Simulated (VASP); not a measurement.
# Te3As4Rh2 (C2/m) in VASP: single point with r2SCAN

Aim: the single point of Te3As4Rh2 with r2SCAN.

All numbers are computed with VASP 6.6.1; they aren't measurements. Logs are shortened: lines on timing, memory, paths and dates and some standing lists are left out, and cuts for length are marked.

## Step 1: The cell of the first run

The structure is monoclinic, space group C2/m (No. 12). The conventional cell has a = 16.099 Å, b = 3.417 Å, c = 6.562 Å, α = 90.00°, β = 111.38°, γ = 90.00°. Te (site symmetry m) has 3 Rh at 2.67 to 3.78 Å and 8 As at 2.83 to 3.74 Å and 5 Te at 3.42 to 3.59 Å within 3.8 Å. Te (site symmetry 2/m) has 6 As at 2.60 to 2.69 Å and 4 Te at 3.42 to 3.59 Å and 4 Rh at 3.67 Å within 3.7 Å. Within 3.2 Å of Rh (site symmetry m) lie 4 As at 2.40 to 2.42 Å and 2 Te at 2.67 Å and 2 Rh at 2.94 Å. Within 3.5 Å of As (site symmetry m) lie 3 Rh at 2.40 to 2.42 Å and 4 Te at 2.60 to 3.23 Å and 4 As at 3.42 to 3.46 Å. As (site symmetry m) has 1 Rh at 2.42 Å and 5 As at 2.48 to 3.46 Å and 6 Te at 2.69 to 3.38 Å within 3.5 Å.

## Step 2: Single point, r2SCAN

The input, POSCAR:

```
Te3As4Rh2
1.0
    0.0000001045      3.4169506113      0.0000000447
    8.0469891695     -1.7084755544      0.2011393591
    2.5441538828      0.0000000013     -6.0490223776
Te Rh As
3 2 4
Direct
    0.1636156297      0.3272312594      0.4548709997
    0.8363843703      0.6727687406      0.5451290003
    0.0000000000      0.0000000000      0.0000000000
    0.3243889525      0.6487779050      0.8682139761
    0.6756110475      0.3512220950      0.1317860239
    0.1727982172      0.3455964343      0.8767843637
    0.8272017828      0.6544035657      0.1232156363
    0.4852264023      0.9704528046      0.6990020549
    0.5147735977      0.0295471954      0.3009979451
```

The input, INCAR.step1:

```
PREC = Accurate ; ENCUT = 550
ISMEAR = -1 ; SIGMA = 0.1
LREAL = F ; LASPH = T
NELM = 120 ; NBANDS = 44
GGA = PE ; ALGO = Normal
EDIFF = 1E-5 ; LWAVE = T
LCHARG = F ; GGA_COMPAT = F
```

The input, INCAR.step2:

```
PREC = Accurate ; ENCUT = 550
EDIFF = 1E-6 ; ISMEAR = -1
SIGMA = 0.1 ; LREAL = F
LASPH = T ; NELM = 120
ALGO = Normal ; ISIF = 2
LWAVE = F ; LCHARG = F
METAGGA = R2SCAN ; LMIXTAU = T
NBANDS = 44 ; ISTART = 1
GGA_COMPAT = F
```

The input, KPOINTS:

```
Automatic mesh
0
Gamma
  4 4 3
```

Potentials or basis: VASP PAW PBE potentials, release 64 (Te, Rh_pv, As).

On the command line:

```sh
$ cat potpaw_PBE.64/Te/POTCAR potpaw_PBE.64/Rh_pv/POTCAR potpaw_PBE.64/As/POTCAR > POTCAR
$ cp INCAR.step1 INCAR
$ mpirun -np 1 vasp_std > vasp.out
$ cp INCAR.step2 INCAR
$ mpirun -np 1 vasp_std > vasp.out
```

OUTCAR:

```text
PREC = Accurate
   ENCUT = 550
   EDIFF = 1E-6
   ISMEAR = -1
   LREAL = F
   LASPH = T
   NELM = 120
   ISIF = 2
   METAGGA = R2SCAN
   ISTART = 1

 ion  position               nearest neighbor table
   1  0.164  0.327  0.455-   5 2.67   5 2.67   6 2.83   8 3.22   8 3.22   7 3.23   7 3.23   2 3.49
                             2 3.49   3 3.59
   2  0.836  0.673  0.545-   4 2.67   4 2.67   7 2.83   9 3.22   9 3.22   6 3.23   6 3.23   1 3.49
                             1 3.49   3 3.59
   3  0.000  0.000  0.000-   6 2.60   7 2.60   9 2.69   8 2.69   9 2.69   8 2.69   1 3.59   2 3.59

   4  0.324  0.649  0.868-   7 2.40   7 2.40   8 2.42   6 2.42   2 2.67   2 2.67   5 2.94   5 2.94

   5  0.676  0.351  0.132-   6 2.40   6 2.40   9 2.42   7 2.42   1 2.67   1 2.67   4 2.94   4 2.94

   6  0.173  0.346  0.877-   5 2.40   5 2.40   4 2.42   3 2.60   1 2.83   2 3.23   2 3.23
   7  0.827  0.654  0.123-   4 2.40   4 2.40   5 2.42   3 2.60   2 2.83   1 3.23   1 3.23
   8  0.485  0.970  0.699-   4 2.42   9 2.48   3 2.69   3 2.69   1 3.22   1 3.22
   9  0.515  0.030  0.301-   5 2.42   8 2.48   3 2.69   3 2.69   2 3.22   2 3.22

  LATTYP: Found a base centered monoclinic cell.
 ALAT       =    16.0990052594
 B/A-ratio  =     0.2122460709
 C/A-ratio  =     0.4076196097
 COS(beta)  =    -0.3645396521

  Lattice vectors:

 A1 = (  -8.0469892740,  -1.7084750569,  -0.2011394038)
 A2 = (  -8.0469891695,   1.7084755544,  -0.2011393591)
 A3 = (   2.5441538828,   0.0000000013,  -6.0490223776)

Analysis of symmetry for initial positions (statically):
=====================================================================
 Subroutine PRICEL returns:
 Original cell was already a primitive cell.

 Routine SETGRP: Setting up the symmetry group for a
 base centered monoclinic supercell.

 Subroutine GETGRP returns: Found  4 space group operations
 (whereof  4 operations were pure point group operations)
 out of a pool of  4 trial point group operations.

The static configuration has the point symmetry C_2h.

Analysis of symmetry for dynamics (positions and initial velocities):
=====================================================================
 Subroutine PRICEL returns:
 Original cell was already a primitive cell.

 Routine SETGRP: Setting up the symmetry group for a
 base centered monoclinic supercell.

 Subroutine GETGRP returns: Found  4 space group operations
 (whereof  4 operations were pure point group operations)
 out of a pool of  4 trial point group operations.

The dynamic configuration has the point symmetry C_2h.

 Subroutine INISYM returns: Found  4 space group operations
 (whereof  4 operations are pure point group operations),
 and found     1 'primitive' translations

----------------------------------------------------------------------------------------

                                     Primitive cell

  volume of cell :     168.0735

  direct lattice vectors                    reciprocal lattice vectors
     0.000000105  3.416950611  0.000000045     0.061488627  0.292658603  0.025861456
     8.046989169 -1.708475554  0.201139359     0.122977235 -0.000000004  0.051722905
     2.544153883  0.000000001 -6.049022378     0.004089184  0.000000002 -0.163596103

  length of vectors
     3.416950611  8.228814037  6.562270240     0.300164495  0.133411616  0.163647201

  position of ions in fractional coordinates (direct lattice)
     0.163615630  0.327231259  0.454871000
     0.836384370  0.672768741  0.545129000
     0.000000000  0.000000000  0.000000000
     0.324388953  0.648777905  0.868213976
     0.675611047  0.351222095  0.131786024
     0.172798217  0.345596434  0.876784364
     0.827201783  0.654403566  0.123215636
     0.485226402  0.970452805  0.699002055
     0.514773598  0.029547195  0.300997945

  ion indices of the primitive-cell ions
   primitive index   ion index
                 1           1
                 2           2
                 3           3
                 4           4
                 5           5
                 6           6
                 7           7
                 8           8
                 9           9

----------------------------------------------------------------------------------------

 KPOINTS: Automatic mesh

Automatic generation of k-mesh.
 Grid dimensions read from file:
 generate k-points for:    4    4    3

 Generating k-lattice:

  Cartesian coordinates                     Fractional coordinates (reciprocal lattice)
     0.015372157  0.073164651  0.006465364     0.250000000 -0.000000000  0.000000000
     0.030744309 -0.000000001  0.012930726    -0.000000000  0.250000000  0.000000000
     0.001363061  0.000000001 -0.054532034     0.000000000 -0.000000000  0.333333333

  Length of vectors
     0.075041124  0.033352904  0.054549067

  Shift w.r.t. Gamma in fractional coordinates (k-lattice)
     0.000000000  0.000000000  0.000000000

 Subroutine IBZKPT returns following result:
 ===========================================

 Found     17 irreducible k-points:

 Following reciprocal coordinates:
            Coordinates               Weight
  0.000000  0.000000  0.000000      1.000000
  0.250000  0.000000 -0.000000      4.000000
  0.500000  0.000000 -0.000000      2.000000
  0.000000  0.250000 -0.000000      2.000000
  0.250000  0.250000 -0.000000      4.000000
  0.500000  0.250000 -0.000000      2.000000
[... 9 lines left out ...]
  0.250000  0.500000  0.333333      4.000000
  0.000000 -0.250000  0.333333      2.000000
   k-points           NKPTS =     17   k-points in BZ     NKDIM =     17   number of bands    NBANDS=     44
   number of dos      NEDOS =    301   number of ions     NIONS =      9
   total plane-waves  NPLWV =  89600
   dimension x,y,z NGX =    28 NGY =   64 NGZ =   50
   dimension x,y,z NGXF=    56 NGYF=  128 NGZF=  100
   ions per type =               3   2   4
   NGX,Y,Z   is equivalent  to a cutoff of  13.62, 12.93, 12.67 a.u.
   NGXF,Y,Z  is equivalent  to a cutoff of  27.25, 25.86, 25.33 a.u.
 SYSTEM =  unknown system
   PREC   = accura    normal or accurate (medium, high low for compatibility)
   ISTART =      1    job   : 0-new  1-cont  2-samecut
   ICHARG =      0    charge: 1-file 2-atom 10-const
   ISPIN  =      1    spin polarized calculation?
   LNONCOLLINEAR =      F non collinear calculations
   LSORBIT =      F    spin-orbit coupling
   LASPH  =      T    aspherical Exc in radial PAW
   ENCUT  =  550.0 eV  40.42 Ry    6.36 a.u.   6.53 15.74 12.55*2*pi/ulx,y,z
   NELM   =    120;   NELMIN=  2; NELMDL=  0     # of ELM steps
   EDIFF  = 0.1E-05   stopping-criterion for ELM
   LREAL  =      F    real-space projection
   EDIFFG = 0.1E-04   stopping-criterion for IOM
   NSW    =      0    number of steps for IOM
   IBRION =     -1    ionic relax: 0-MD 1-quasi-New 2-CG
   NFREE  =      0    steps in history (QN), initial steepest desc. (CG)
   ISIF   =      2    stress and relaxation
   ISYM   =      2    0-nonsym 1-usesym 2-fastsym
   POTIM  = 0.5000    time-step for ionic-motion
   TEBEG  =    0.0;   TEEND  =   0.0 temperature during run
   PSTRESS=    0.0 pullay stress
   NELECT =      68.0000    total number of electrons
   NUPDOWN=      -1.0000    fix difference up-down
   EMIN   =  10.00;   EMAX   =-10.00  energy-range for DOS
   EFERMI =   0.00;   METHOD = LEGACY
   ISMEAR =    -1;   SIGMA  =   0.10  broadening in eV -4-tet -1-fermi 0-gaus
   EFERMI_NEDOS =   21; number of points for ismear=-14 and -15
   IALGO  =     38    algorithm
   IMIX   =      4    mixing-type and parameters
     AMIX     =   0.40;   BMIX     =  1.00
     AMIX_MAG =   1.60;   BMIX_MAG =  1.00
  volume/ion in A,a.u.               =      18.67       126.02
  Fermi-wavevector in a.u.,A,eV,Ry     =   1.210816  2.288110 19.947160  1.466075
  Thomas-Fermi vector in A             =   2.346351
   LORBIT       =      0    0 simple, 1 ext, 2 COOP (PROOUT), +10 PAW based schemes
   METAGGA = R2SCAN    functional components
   LHFCALC =     F    Hartree Fock is set to
   AEXX    =    0.0000 exact exchange contribution
   IVDW    =     0    specifies the selected vdW correction
   LEPSILON=     F    determine dielectric tensor
   LRPA    =     F    only Hartree local field effects (RPA)
 non-spin polarized calculation
  energy-cutoff  :      550.00
  volume of cell :      168.07
 maximum number of plane-waves:      4947
 NGX is ok and might be reduce to    28

 number of electron      67.9999996 magnetization

 Free energy of the ion-electron system (eV)
  ---------------------------------------------------
  ext. energy  EPLUGINS =         0.00000000
  ---------------------------------------------------
  free energy    TOTEN  =      -181.57312542 eV

  energy without entropy =     -181.45669546  energy(sigma->0) =     -181.51491044

 E-fermi :   9.5178     XC(G=0): -12.0039

 val. band max:        9.4516730660   @ k =  -0.0000   0.5000   0.3333
 cond. band min:       9.5386559141   @ k =   0.5000   0.2500   0.3333
 fundamental gap:      0.0869828480
 Fermi energy:         9.5177948340

 k-point     1 :       0.0000    0.0000    0.0000
  band No.  band energies     occupation
      1     -38.8857      2.00000
      2     -38.8636      2.00000
      3     -38.8182      2.00000
      4     -38.7480      2.00000
      5     -38.7162      2.00000
      6     -38.6657      2.00000
[... 36 lines left out ...]
     43      13.6397      0.00000
     44      13.8862      0.00000

 k-point     2 :       0.2500    0.0000   -0.0000
  band No.  band energies     occupation
      1     -38.8776      2.00000
      2     -38.8608      2.00000
      3     -38.8157      2.00000
      4     -38.7796      2.00000
      5     -38.7077      2.00000
      6     -38.6844      2.00000
[... 697 lines left out ...]
 k-point    17 :       0.0000   -0.2500    0.3333
  band No.  band energies     occupation
      1     -38.8857      2.00000
      2     -38.8636      2.00000
      3     -38.8182      2.00000
      4     -38.7480      2.00000
      5     -38.7162      2.00000
      6     -38.6657      2.00000
[... 36 lines left out ...]
     43      13.6963      0.00000
     44      14.6286      0.00000

------------------------ aborting loop because EDIFF is reached ----------------------------------------

  FORCE on cell =-STRESS in cart. coord.  units (eV):
  Direction    XX          YY          ZZ          XY          YZ          ZX
  --------------------------------------------------------------------------------------
  -------------------------------------------------------------------------------------
  Total       21.1745809     21.1205266     21.1306633     -0.0000000      0.0000000     -0.0084461
  in kB      201.8488309    201.3335524    201.4301819     -0.0000000      0.0000000     -0.0805131
  external PRESSURE =     201.5375217 kB  Pullay stress =       0.0000000 kB

 VOLUME and BASIS-vectors are now :
 -----------------------------------------------------------------------------
  energy-cutoff  :      550.00
  volume of cell :      168.07
      direct lattice vectors                 reciprocal lattice vectors
     0.000000105  3.416950611  0.000000045     0.061488627  0.292658603  0.025861456
     8.046989169 -1.708475554  0.201139359     0.122977235 -0.000000004  0.051722905
     2.544153883  0.000000001 -6.049022378     0.004089184  0.000000002 -0.163596103

 POSITION                                       TOTAL-FORCE (eV/Angst)
 -----------------------------------------------------------------------------------
      3.79049     -0.00000     -2.68571         0.003111      0.000000     -0.009239
      6.80065      1.70848     -3.16218        -0.003111     -0.000000      0.009239
      0.00000      0.00000      0.00000         0.000000     -0.000000     -0.000000
      7.42958     -0.00000     -5.12135         0.017418     -0.000000      0.013374
      3.16156      1.70848     -0.72653        -0.017418      0.000000     -0.013374
      5.01169     -0.00000     -5.23418        -0.005816     -0.000000      0.018412
      5.57946      1.70848     -0.61371         0.005816      0.000000     -0.018412
      9.58759     -0.00000     -4.03308         0.004478     -0.000000      0.002686
      1.00355      1.70848     -1.81480        -0.004478      0.000000     -0.002686
 -----------------------------------------------------------------------------------
    total drift:                                0.000000      0.000000     -0.000000

  FREE ENERGIE OF THE ION-ELECTRON SYSTEM (eV)
  ---------------------------------------------------
  free  energy   TOTEN  =      -181.5731254168 eV

  energy  without entropy=     -181.4566954619  energy(sigma->0) =     -181.51491044
```

Run time: 9.6 min. Hardware: 1 thread of Intel Xeon 8481C, shared host; peak memory 0.39 GiB.

What came out:

```
Free energy            : -181.5731 eV
Pressure               : 20.2 GPa
Largest force          : 0.022 eV/Å
Band gap on the k mesh : zero (bands 34 and 35 overlap by 1.70 eV)
```

Forces on the atoms (eV/Å):
```
Te   0.003  0.000 -0.009
Te  -0.003  0.000  0.009
Te   0.000  0.000  0.000
Rh   0.017  0.000  0.013
Rh  -0.017  0.000 -0.013
As  -0.006  0.000  0.018
As   0.006  0.000 -0.018
As   0.004  0.000  0.003
As  -0.004  0.000 -0.003
```

Caveat: the k points lie up to 0.47 Å⁻¹ apart, too coarse for converged energies and pressures of a metal; the PAW data sets were made with another functional, which shifts forces and pressure a little; spin-orbit coupling is left out, which moves the levels of the heavy elements.

The gap in the log of VASP goes by the Fermi energy; the results here count the filled bands.